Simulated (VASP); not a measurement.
# Si5PdW (P4/mmm) in VASP: notebook

Si5PdW is run at these levels: PBE; tasks: single point.

Program: VASP 6.6.1. These are calculated values, not measurements. Logs are shortened: lines on timing, memory, paths and dates and some standing lists are left out, and cuts for length are marked.

### Step 1. The cell of the first run

Symmetry: P4/mmm, No. 123, tetragonal system. The conventional cell has a = 6.533 Å, b = 6.533 Å, c = 4.633 Å, α = 90.00°, β = 90.00°, γ = 90.00°. Within 2.8 Å of Si (site symmetry m2m) lie 1 Si at 2.10 Å and 1 Pd at 2.22 Å. Within 3.1 Å of Si (site symmetry 4/mmm) lie 2 W at 2.32 Å. Within 2.9 Å of Pd (site symmetry 4/mmm) lie 4 Si at 2.22 Å. W (site symmetry 4/mmm) has 2 Si at 2.32 Å within 3.1 Å.

The cell was generated, and may not be a known phase.

### Step 2. Single point, PBE

INCAR reads:

```
  PREC = Accurate
  ENCUT = 500
  EDIFF = 1E-6
  ISMEAR = 0
  SIGMA = 0.2
  LREAL = False
  LASPH = True
  NELM = 120
  ALGO = Normal
  ISIF = 2
  LWAVE = False
  LCHARG = False
  GGA = PE
  NBANDS = 31
  GGA_COMPAT = False
```

KPOINTS reads:

```
regular mesh
0
Gamma
  3 3 4
```

POSCAR reads:

```
Si5PdW
1.0
    6.5330616305      0.0000000000      0.0000000000
    0.0000000000      6.5330616305      0.0000000000
    0.0000000000      0.0000000000      4.6330750422
Si Pd W
5 1 1
Direct
    0.8395814727      0.5000000000      0.0000000000
    0.1604185273      0.5000000000      0.0000000000
    0.5000000000      0.8395814727      0.0000000000
    0.5000000000      0.1604185273      0.0000000000
    0.0000000000      0.0000000000      0.0000000000
    0.5000000000      0.5000000000      0.0000000000
    0.0000000000      0.0000000000      0.5000000000
```

Potentials or basis: VASP PAW PBE potentials, release 64 (Si, Pd, W_sv).

On the command line:

```
$ cat potpaw_PBE.64/Si/POTCAR potpaw_PBE.64/Pd/POTCAR potpaw_PBE.64/W_sv/POTCAR > POTCAR
$ mpirun -np 1 vasp_std > vasp.out
```

OUTCAR:

```text
PREC = Accurate
   ENCUT = 500
   EDIFF = 1E-6
   ISMEAR = 0
   LREAL = False
   LASPH = True
   NELM = 120
   ISIF = 2
   GGA = PE

 ion  position               nearest neighbor table
   1  0.840  0.500  0.000-   2 2.10   6 2.22   4 3.14   3 3.14
   2  0.160  0.500  0.000-   1 2.10   6 2.22   4 3.14   3 3.14
   3  0.500  0.840  0.000-   4 2.10   6 2.22   1 3.14   2 3.14
   4  0.500  0.160  0.000-   3 2.10   6 2.22   1 3.14   2 3.14
   5  0.000  0.000  0.000-   7 2.32   7 2.32
   6  0.500  0.500  0.000-   1 2.22   2 2.22   3 2.22   4 2.22
   7  0.000  0.000  0.500-   5 2.32   5 2.32

  LATTYP: Found a simple tetragonal cell.
 ALAT       =     6.5330616305
 C/A-ratio  =     0.7091736316

  Lattice vectors:

 A1 = (   6.5330616305,   0.0000000000,   0.0000000000)
 A2 = (   0.0000000000,   6.5330616305,   0.0000000000)
 A3 = (   0.0000000000,   0.0000000000,   4.6330750422)

Analysis of symmetry for initial positions (statically):
=====================================================================
 Subroutine PRICEL returns:
 Original cell was already a primitive cell.

 Routine SETGRP: Setting up the symmetry group for a
 simple tetragonal supercell.

 Subroutine GETGRP returns: Found 16 space group operations
 (whereof 16 operations were pure point group operations)
 out of a pool of 16 trial point group operations.

The static configuration has the point symmetry D_4h.

Analysis of symmetry for dynamics (positions and initial velocities):
=====================================================================
 Subroutine PRICEL returns:
 Original cell was already a primitive cell.

 Routine SETGRP: Setting up the symmetry group for a
 simple tetragonal supercell.

 Subroutine GETGRP returns: Found 16 space group operations
 (whereof 16 operations were pure point group operations)
 out of a pool of 16 trial point group operations.

The dynamic configuration has the point symmetry D_4h.

 Subroutine INISYM returns: Found 16 space group operations
 (whereof 16 operations are pure point group operations),
 and found     1 'primitive' translations

[... 86 lines left out ...]
   ENCUT  =  500.0 eV  36.75 Ry    6.06 a.u.  11.91 11.91  8.45*2*pi/ulx,y,z
   NELM   =    120;   NELMIN=  2; NELMDL= -5     # of ELM steps
   EDIFF  = 0.1E-05   stopping-criterion for ELM
   LREAL  =      F    real-space projection
   EDIFFG = 0.1E-04   stopping-criterion for IOM
   NSW    =      0    number of steps for IOM
   IBRION =     -1    ionic relax: 0-MD 1-quasi-New 2-CG
   NFREE  =      0    steps in history (QN), initial steepest desc. (CG)
   ISIF   =      2    stress and relaxation
   ISYM   =      2    0-nonsym 1-usesym 2-fastsym
   POTIM  = 0.5000    time-step for ionic-motion
   TEBEG  =    0.0;   TEEND  =   0.0 temperature during run
   PSTRESS=    0.0 pullay stress
   NELECT =      44.0000    total number of electrons
   NUPDOWN=      -1.0000    fix difference up-down
   EMIN   =  10.00;   EMAX   =-10.00  energy-range for DOS
   EFERMI =   0.00;   METHOD = LEGACY
   ISMEAR =     0;   SIGMA  =   0.20  broadening in eV -4-tet -1-fermi 0-gaus
   EFERMI_NEDOS =   21; number of points for ismear=-14 and -15
   IALGO  =     38    algorithm
   IMIX   =      4    mixing-type and parameters
     AMIX     =   0.40;   BMIX     =  1.00
     AMIX_MAG =   1.60;   BMIX_MAG =  1.00
  volume/ion in A,a.u.               =      28.25       190.63
  Fermi-wavevector in a.u.,A,eV,Ry     =   0.992030  1.874665 13.389811  0.984123
  Thomas-Fermi vector in A             =   2.123813
   LORBIT       =      0    0 simple, 1 ext, 2 COOP (PROOUT), +10 PAW based schemes
   GGA     = PE    functional components
   LHFCALC =     F    Hartree Fock is set to
   AEXX    =    0.0000 exact exchange contribution
   IVDW    =     0    specifies the selected vdW correction
   LEPSILON=     F    determine dielectric tensor
   LRPA    =     F    only Hartree local field effects (RPA)
 non-spin polarized calculation
 Gauss-broadening in eV      SIGMA  =   0.20
  energy-cutoff  :      500.00
  volume of cell :      197.74
 maximum number of plane-waves:      5048
 NGX is ok and might be reduce to    48

 number of electron      44.0000006 magnetization

 Free energy of the ion-electron system (eV)
  ---------------------------------------------------
  ext. energy  EPLUGINS =         0.00000000
  ---------------------------------------------------
  free energy    TOTEN  =       -33.50730432 eV

  energy without entropy =      -33.29790642  energy(sigma->0) =      -33.40260537

 E-fermi :   3.2554     XC(G=0):  -8.5358

 val. band max:        3.2405219674   @ k =   0.3333   0.0000   0.0000
 cond. band min:       3.2743696978   @ k =   0.0000   0.0000   0.2500
 fundamental gap:      0.0338477304
 Fermi energy:         3.2554439908

 k-point     1 :       0.0000    0.0000    0.0000
  band No.  band energies     occupation
      1     -70.7348      2.00000
      2     -35.0729      2.00000
      3     -35.0729      2.00000
      4     -34.6999      2.00000
      5      -7.2224      2.00000
      6      -6.0264      2.00000
[... 295 lines left out ...]
     30       6.4216      0.00000
     31       6.4976      0.00000

------------------------ aborting loop because EDIFF is reached ----------------------------------------

  FORCE on cell =-STRESS in cart. coord.  units (eV):
  Direction    XX          YY          ZZ          XY          YZ          ZX
  --------------------------------------------------------------------------------------
  -------------------------------------------------------------------------------------
  Total        0.9441072      0.9441072      0.7458184      0.0000000      0.0000000      0.0000000
  in kB        7.6494298      7.6494298      6.0428363      0.0000000      0.0000000      0.0000000
  external PRESSURE =       7.1138987 kB  Pullay stress =       0.0000000 kB

 VOLUME and BASIS-vectors are now :
 -----------------------------------------------------------------------------
  energy-cutoff  :      500.00
  volume of cell :      197.74
      direct lattice vectors                 reciprocal lattice vectors
     6.533061630  0.000000000  0.000000000     0.153067590  0.000000000  0.000000000
     0.000000000  6.533061630  0.000000000     0.000000000  0.153067590  0.000000000
     0.000000000  0.000000000  4.633075042     0.000000000  0.000000000  0.215839370

 POSITION                                       TOTAL-FORCE (eV/Angst)
 -----------------------------------------------------------------------------------
      5.48504      3.26653      0.00000         0.024931      0.000000     -0.000000
      1.04802      3.26653      0.00000        -0.024931     -0.000000     -0.000000
      3.26653      5.48504      0.00000        -0.000000      0.024931      0.000000
      3.26653      1.04802      0.00000        -0.000000     -0.024931     -0.000000
      0.00000      0.00000      0.00000        -0.000000      0.000000     -0.000000
      3.26653      3.26653      0.00000        -0.000000      0.000000     -0.000000
      0.00000      0.00000      2.31654        -0.000000      0.000000     -0.000000
 -----------------------------------------------------------------------------------
    total drift:                                0.000000      0.000000      0.000000

  FREE ENERGIE OF THE ION-ELECTRON SYSTEM (eV)
  ---------------------------------------------------
  free  energy   TOTEN  =       -33.5073043238 eV

  energy  without entropy=      -33.2979064199  energy(sigma->0) =      -33.40260537
```

stdout:

```text
POSCAR found type information on POSCAR SiPdW
 POSCAR found :  3 types and       7 ions
 scaLAPACK will be used
 LDA part: xc-table for (Slater+PW92), standard interpolation
 POSCAR, INCAR and KPOINTS ok, starting setup
 FFT: planning ... GRIDC
 FFT: planning ... GRID_SOFT
 FFT: planning ... GRID
 WAVECAR not read
 entering main loop
```

Wall time 59 s (1 thread of Intel Xeon (Emerald Rapids), shared host); peak memory 0.29 GiB.

Results:

| Property | Result |
| --- | --- |
| Free energy | -33.5073 eV |
| Pressure | 0.7 GPa |
| Largest force | 0.025 eV/Å |
| Band gap on the k mesh | zero (bands 22 and 23 overlap by 0.64 eV) |

Forces on the atoms (eV/Å):
```
Si   0.025  0.000  0.000
Si  -0.025  0.000  0.000
Si   0.000  0.025  0.000
Si   0.000 -0.025  0.000
Si   0.000  0.000  0.000
Pd   0.000  0.000  0.000
W    0.000  0.000  0.000
```

Caveat: spin-orbit coupling is left out, which moves the levels of the heavy elements.

### Step 3. Single point, PBE

This run uses another cell than the first one, of 15.66 Å³/atom.

INCAR reads:

```
SYSTEM = Si5PdW
PREC = Accurate
ENCUT = 500
EDIFF = 1E-6
ISMEAR = 0
SIGMA = 0.2
LREAL = .False.
LASPH = .True.
NELM = 120
ALGO = Normal
ISIF = 2
LWAVE = .False.
LCHARG = .True.
GGA = PE
LELF = .True.
LVHAR = .True.
NBANDS = 31
GGA_COMPAT = .False.
```

KPOINTS reads:

```
regular mesh
0
Gamma
  4 4 3
  0 0 0
```

POSCAR reads:

```
Si5PdW
1.0
    4.0822674749      0.0000000000      0.0000000000
    0.0000000000      4.0822674749      0.0000000000
    0.0000000000      0.0000000000      6.5782854382
Si Pd W
5 1 1
Direct
    0.0000000000      0.0000000000      0.0000000000
    0.0000000000      0.5000000000      0.2707179551
    0.5000000000      0.0000000000      0.2707179551
    0.0000000000      0.5000000000      0.7292820449
    0.5000000000      0.0000000000      0.7292820449
    0.5000000000      0.5000000000      0.0000000000
    0.0000000000      0.0000000000      0.5000000000
```

Potentials or basis: VASP PAW PBE potentials, release 64 (Si, Pd, W_sv).

On the command line:

```
$ cat potpaw_PBE.64/Si/POTCAR potpaw_PBE.64/Pd/POTCAR potpaw_PBE.64/W_sv/POTCAR > POTCAR
$ mpirun -np 1 vasp_std > vasp.out
```

OUTCAR:

```text
SYSTEM = Si5PdW
   PREC = Accurate
   ENCUT = 500
   EDIFF = 1E-6
   ISMEAR = 0
   LREAL = .False.
   LASPH = .True.
   NELM = 120
   ISIF = 2
   GGA = PE

 ion  position               nearest neighbor table
   1  0.000  0.000  0.000-   2 2.71   3 2.71   4 2.71   5 2.71   2 2.71   4 2.71   3 2.71   5 2.71
                             6 2.89   6 2.89   6 2.89   6 2.89   7 3.29   7 3.29
   2  0.000  0.500  0.271-   7 2.54   7 2.54   1 2.71   1 2.71   6 2.71   6 2.71   3 2.89   3 2.89
                             3 2.89   3 2.89   4 3.02
   3  0.500  0.000  0.271-   7 2.54   7 2.54   1 2.71   6 2.71   1 2.71   6 2.71   2 2.89   2 2.89
                             2 2.89   2 2.89   5 3.02
   4  0.000  0.500  0.729-   7 2.54   7 2.54   1 2.71   1 2.71   6 2.71   6 2.71   5 2.89   5 2.89
                             5 2.89   5 2.89   2 3.02
   5  0.500  0.000  0.729-   7 2.54   7 2.54   1 2.71   6 2.71   1 2.71   6 2.71   4 2.89   4 2.89
                             4 2.89   4 2.89   3 3.02
   6  0.500  0.500  0.000-   2 2.71   3 2.71   4 2.71   5 2.71   3 2.71   5 2.71   2 2.71   4 2.71
                             1 2.89   1 2.89   1 2.89   1 2.89
   7  0.000  0.000  0.500-   2 2.54   3 2.54   4 2.54   5 2.54   2 2.54   4 2.54   3 2.54   5 2.54
                             1 3.29   1 3.29

  LATTYP: Found a simple tetragonal cell.
[... 191 lines left out ...]
      2     -28.4479      2.00000
      3     -28.1457      2.00000
      4     -28.1457      2.00000
      5      -3.4655      2.00000
      6      -0.5602      2.00000
[... 397 lines left out ...]
     30      15.2227      0.00000
     31      15.9333      0.00000

------------------------ aborting loop because EDIFF is reached ----------------------------------------

  FORCE on cell =-STRESS in cart. coord.  units (eV):
  Direction    XX          YY          ZZ          XY          YZ          ZX
  --------------------------------------------------------------------------------------
  -------------------------------------------------------------------------------------
  Total        0.3173181      0.3173181     -0.0584301      0.0000000     -0.0000000      0.0000000
  in kB        4.6375627      4.6375627     -0.8539486      0.0000000     -0.0000000      0.0000000
  external PRESSURE =       2.8070590 kB  Pullay stress =       0.0000000 kB

 VOLUME and BASIS-vectors are now :
 -----------------------------------------------------------------------------
  energy-cutoff  :      500.00
  volume of cell :      109.63
      direct lattice vectors                 reciprocal lattice vectors
     4.082267475  0.000000000  0.000000000     0.244961901  0.000000000  0.000000000
     0.000000000  4.082267475  0.000000000     0.000000000  0.244961901  0.000000000
     0.000000000  0.000000000  6.578285438     0.000000000  0.000000000  0.152015295

 POSITION                                       TOTAL-FORCE (eV/Angst)
 -----------------------------------------------------------------------------------
      0.00000      0.00000      0.00000         0.000000      0.000000      0.000000
      0.00000      2.04113      1.78086        -0.000000     -0.000000      0.028974
      2.04113      0.00000      1.78086         0.000000     -0.000000      0.028974
      0.00000      2.04113      4.79743         0.000000     -0.000000     -0.028974
      2.04113      0.00000      4.79743        -0.000000      0.000000     -0.028974
      2.04113      2.04113      0.00000         0.000000      0.000000      0.000000
      0.00000      0.00000      3.28914         0.000000      0.000000      0.000000
 -----------------------------------------------------------------------------------
    total drift:                                0.000000      0.000000     -0.000000

  FREE ENERGIE OF THE ION-ELECTRON SYSTEM (eV)
  ---------------------------------------------------
  free  energy   TOTEN  =       -43.1431460559 eV

  energy  without entropy=      -43.0550467417  energy(sigma->0) =      -43.09909640
```

OSZICAR:

```text
N       E                     dE             d eps       ncg     rms          rms(c)
DAV:   1     0.251906839025E+03    0.25191E+03   -0.21102E+04   832   0.128E+03
DAV:   2    -0.302663345392E+02   -0.28217E+03   -0.26827E+03   800   0.305E+02
DAV:   3    -0.442298590271E+02   -0.13964E+02   -0.13374E+02   984   0.599E+01
DAV:   4    -0.445274028260E+02   -0.29754E+00   -0.29635E+00   885   0.818E+00
DAV:   5    -0.445322559777E+02   -0.48532E-02   -0.48526E-02   917   0.120E+00    0.244E+01
DAV:   6    -0.441535477603E+02    0.37871E+00   -0.11816E+01   822   0.263E+01    0.145E+01
DAV:   7    -0.434657831672E+02    0.68776E+00   -0.60778E+00   883   0.223E+01    0.719E+00
DAV:   8    -0.432401261873E+02    0.22566E+00   -0.22723E+00   869   0.794E+00    0.287E+00
DAV:   9    -0.431463204793E+02    0.93806E-01   -0.33794E-01   892   0.317E+00    0.862E-01
DAV:  10    -0.431432983848E+02    0.30221E-02   -0.34214E-02   885   0.128E+00    0.462E-01
DAV:  11    -0.431432151441E+02    0.83241E-04   -0.29802E-03   870   0.368E-01    0.221E-01
DAV:  12    -0.431431847024E+02    0.30442E-04   -0.58971E-04   865   0.143E-01    0.595E-02
DAV:  13    -0.431431407388E+02    0.43964E-04   -0.24434E-04   885   0.129E-01    0.382E-02
DAV:  14    -0.431431462833E+02   -0.55445E-05   -0.23792E-05   870   0.290E-02    0.478E-03
DAV:  15    -0.431431460559E+02    0.22736E-06   -0.59272E-07   547   0.439E-03
   1 F= -.43143146E+02 E0= -.43099096E+02  d E =-.880993E-01
```

Run time: 37 s. Hardware: 1 thread of Intel Xeon 8481C, shared host; peak memory 0.21 GiB.

Results:

| Property | Result |
| --- | --- |
| Free energy | -43.1431 eV |
| Pressure | 0.3 GPa |
| Largest force | 0.029 eV/Å |
| Band gap on the k mesh | zero (bands 22 and 23 overlap by 0.74 eV) |

Forces in eV/Å, atoms in the order of the input:
```
Si   0.000  0.000  0.000
Si   0.000  0.000  0.029
Si   0.000  0.000  0.029
Si   0.000  0.000 -0.029
Si   0.000  0.000 -0.029
Pd   0.000  0.000  0.000
W    0.000  0.000  0.000
```

Levels at points of the mesh, in eV from the Fermi level:
| k point | band 19 | band 20 | band 21 | band 22 | band 23 | band 24 | band 25 | band 26 |
| --- | --- | --- | --- | --- | --- | --- | --- | --- |
| (0.00, 0.00, 0.00) | -2.17 | -0.64 | -0.38 | -0.04 | 0.56 | 0.86 | 0.86 | 1.82 |
| (0.50, 0.00, 0.00) | -0.98 | -0.86 | -0.80 | -0.14 | -0.14 | 1.09 | 1.46 | 1.63 |
| (0.50, 0.50, 0.00) | -3.14 | -1.90 | -1.55 | -0.65 | 0.44 | 1.24 | 1.24 | 4.10 |

Caveat: the k points lie up to 0.38 Å⁻¹ apart, too coarse for converged energies and pressures of a metal; spin-orbit coupling is left out, which moves the levels of the heavy elements.

[end of part 1 of 2]

The gap in the log of VASP goes by the Fermi energy; the results here count the filled bands.